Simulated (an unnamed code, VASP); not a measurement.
# In2O3 in VASP and in the unnamed code

The input INCAR:

```
SYSTEM = In2O3
  ALGO = Normal
  EDIFF = 1E-8
  ENCUT = 520
  GGA = PE
  ISIF = 2
  ISMEAR = -1
  LASPH = .True.
  LCHARG = .False.
  LEFG = .True.
  LREAL = Auto
  LWAVE = .False.
  NBANDS = 202
  NELM = 80
  PREC = Accurate
  SIGMA = 0.02
```

Contents of KPOINTS:

```
k-points
0
Gamma
  3 3 3
  0 0 0
```

The input POSCAR:

```
In2O3
1.0
   -5.0600000000      5.0600000000      5.0600000000
    5.0600000000     -5.0600000000      5.0600000000
    5.0600000000      5.0600000000     -5.0600000000
In O
16 24
Direct
    0.5000563614      0.5000563614      0.5000563614
    0.5000000000      0.0000000000     -0.0000563614
   -0.0000563614      0.5000000000      0.0000000000
    0.0000000000     -0.0000563614      0.5000000000
    0.2500000000      0.2162312703     -0.0337687297
    0.7500000000      0.2837687297      0.5337687297
   -0.0337687297      0.2500000000      0.2162312703
    0.5337687297      0.7500000000      0.2837687297
    0.2162312703     -0.0337687297      0.2500000000
    0.2837687297      0.5337687297      0.7500000000
    0.2500000000      0.7162957176      0.4662957176
    0.7500000000      0.7837042824      1.0337042824
    0.4662957176      0.2500000000      0.7162957176
    1.0337042824      0.7500000000      0.7837042824
    0.7162957176      0.4662957176      0.2500000000
    0.7837042824      1.0337042824      0.7500000000
    0.4541760290      0.4638612255      0.2274374085
    0.7364238170      0.2267386204      0.2725625915
    0.0458239710      0.2732613796      0.0096851965
    0.7635761830      0.0361387745      0.4903148035
    0.2274374085      0.4541760290      0.4638612255
    0.2725625915      0.7364238170      0.2267386204
    0.0096851965      0.0458239710      0.2732613796
    0.4903148035      0.7635761830      0.0361387745
    0.4638612255      0.2274374085      0.4541760290
    0.2267386204      0.2725625915      0.7364238170
    0.2732613796      0.0096851965      0.0458239710
    0.0361387745      0.4903148035      0.7635761830
    0.7725646483      0.5457685786      0.5360924082
    0.5096761704      0.2364722401     -0.0360924082
    0.7274353517      0.2635277599      0.7732039303
   -0.0096761704     -0.0457685786      0.7267960697
    0.5360924082      0.7725646483      0.5457685786
   -0.0360924082      0.5096761704      0.2364722401
    0.7732039303      0.7274353517      0.2635277599
    0.7267960697     -0.0096761704     -0.0457685786
    0.5457685786      0.5360924082      0.7725646483
    0.2364722401     -0.0360924082      0.5096761704
    0.2635277599      0.7732039303      0.7274353517
   -0.0457685786      0.7267960697     -0.0096761704
```

Input for the unnamed code:

```yaml
crystal:
  lattice:
    - [-5.06, 5.06, 5.06]
    - [5.06, -5.06, 5.06]
    - [5.06, 5.06, -5.06]
  atoms:
    - { symbol: In, position: [0.5000563614, 0.5000563614, 0.5000563614] }
    - { symbol: In, position: [0.5, 0.0, -5.63614e-05] }
    - { symbol: In, position: [-5.63614e-05, 0.5, 0.0] }
    - { symbol: In, position: [0.0, -5.63614e-05, 0.5] }
    - { symbol: In, position: [0.25, 0.2162312703, -0.0337687297] }
    - { symbol: In, position: [0.75, 0.2837687297, 0.5337687297] }
    - { symbol: In, position: [-0.0337687297, 0.25, 0.2162312703] }
    - { symbol: In, position: [0.5337687297, 0.75, 0.2837687297] }
    - { symbol: In, position: [0.2162312703, -0.0337687297, 0.25] }
    - { symbol: In, position: [0.2837687297, 0.5337687297, 0.75] }
    - { symbol: In, position: [0.25, 0.7162957176, 0.4662957176] }
    - { symbol: In, position: [0.75, 0.7837042824, 1.0337042824] }
    - { symbol: In, position: [0.4662957176, 0.25, 0.7162957176] }
    - { symbol: In, position: [1.0337042824, 0.75, 0.7837042824] }
    - { symbol: In, position: [0.7162957176, 0.4662957176, 0.25] }
    - { symbol: In, position: [0.7837042824, 1.0337042824, 0.75] }
    - { symbol: O, position: [0.454176029, 0.4638612255, 0.2274374085] }
    - { symbol: O, position: [0.736423817, 0.2267386204, 0.2725625915] }
    - { symbol: O, position: [0.045823971, 0.2732613796, 0.0096851965] }
    - { symbol: O, position: [0.763576183, 0.0361387745, 0.4903148035] }
    - { symbol: O, position: [0.2274374085, 0.454176029, 0.4638612255] }
    - { symbol: O, position: [0.2725625915, 0.736423817, 0.2267386204] }
    - { symbol: O, position: [0.0096851965, 0.045823971, 0.2732613796] }
    - { symbol: O, position: [0.4903148035, 0.763576183, 0.0361387745] }
    - { symbol: O, position: [0.4638612255, 0.2274374085, 0.454176029] }
    - { symbol: O, position: [0.2267386204, 0.2725625915, 0.736423817] }
    - { symbol: O, position: [0.2732613796, 0.0096851965, 0.045823971] }
    - { symbol: O, position: [0.0361387745, 0.4903148035, 0.763576183] }
    - { symbol: O, position: [0.7725646483, 0.5457685786, 0.5360924082] }
    - { symbol: O, position: [0.5096761704, 0.2364722401, -0.0360924082] }
    - { symbol: O, position: [0.7274353517, 0.2635277599, 0.7732039303] }
    - { symbol: O, position: [-0.0096761704, -0.0457685786, 0.7267960697] }
    - { symbol: O, position: [0.5360924082, 0.7725646483, 0.5457685786] }
    - { symbol: O, position: [-0.0360924082, 0.5096761704, 0.2364722401] }
    - { symbol: O, position: [0.7732039303, 0.7274353517, 0.2635277599] }
    - { symbol: O, position: [0.7267960697, -0.0096761704, -0.0457685786] }
    - { symbol: O, position: [0.5457685786, 0.5360924082, 0.7725646483] }
    - { symbol: O, position: [0.2364722401, -0.0360924082, 0.5096761704] }
    - { symbol: O, position: [0.2635277599, 0.7732039303, 0.7274353517] }
    - { symbol: O, position: [-0.0457685786, 0.7267960697, -0.0096761704] }
kpoints:
  mp_grid: { grid: [3, 3, 3] }
scf:
  occupations: { method: fermi_dirac, width: 0.02 }
  mixing: { algorithm: broyden, beta: 0.3, ndim: 4 }
hamiltonian:
  xc: pbe
  pseudopotentials: { kind: paw }
output:
  forces: true
  stress: true
  populations: true
  efg:
    quadrupole_moments_barn: { In: 0.772, O: -0.02558 }
    contact_densities: true
  write_density: true
  write_potential: true
  elf: true
  volumetric_format: npy
basis:
  xc_grid: 4
```

Alike in both runs: task electric field gradients; functional PBE; k mesh 3 × 3 × 3; occupations fermi-dirac, width 0.02 eV; no spin polarisation.

```csv
,VASP,unnamed code
version,VASP 6.6.1,unnamed code
potentials or method,"VASP PAW PBE potentials, release 64 (In_d, O)","plane-wave PAW, scalar-relativistic"
plane-wave cutoff (eV),520,420
valence electrons in the cell,352,352
```

|  | VASP | unnamed code | unnamed code less VASP |
| --- | --- | --- | --- |
| gap on the k mesh at the Fermi level (eV) | 1.20 | 1.21 | +0.009 |
| pressure (GPa) | 8.5 | 8.0 | -0.47 |
| rms of the force components (eV/Å) | 0.007 | 0.006 | -0.0012 |
| size of Vzz on the site where it differs most (V/Å²) | 78.7 | 83.6 | +4.90 |

Atom by atom the forces differ by 0.003 eV/Å (rms over components).

Run times:

|  | VASP | unnamed code |
| --- | --- | --- |
| wall time | not given | 78 s |
| run on | 1 core | 1 thread |
| processor | AMD EPYC 9R14 (Zen 4) | Intel Xeon Platinum 8259CL (Skylake/Cascade Lake) |
| launch command | `mpirun -np 1 vasp_std > vasp.out` | `dft run input.yaml --threads 1 --pin off --max-ram 3072MiB --backend cpu --events-out ev --progress --plain --runs-dir out` |

Each run was timed once on a host shared with other jobs, which can slow it. A time includes anything else that the run computed. The unnamed code was a development build.
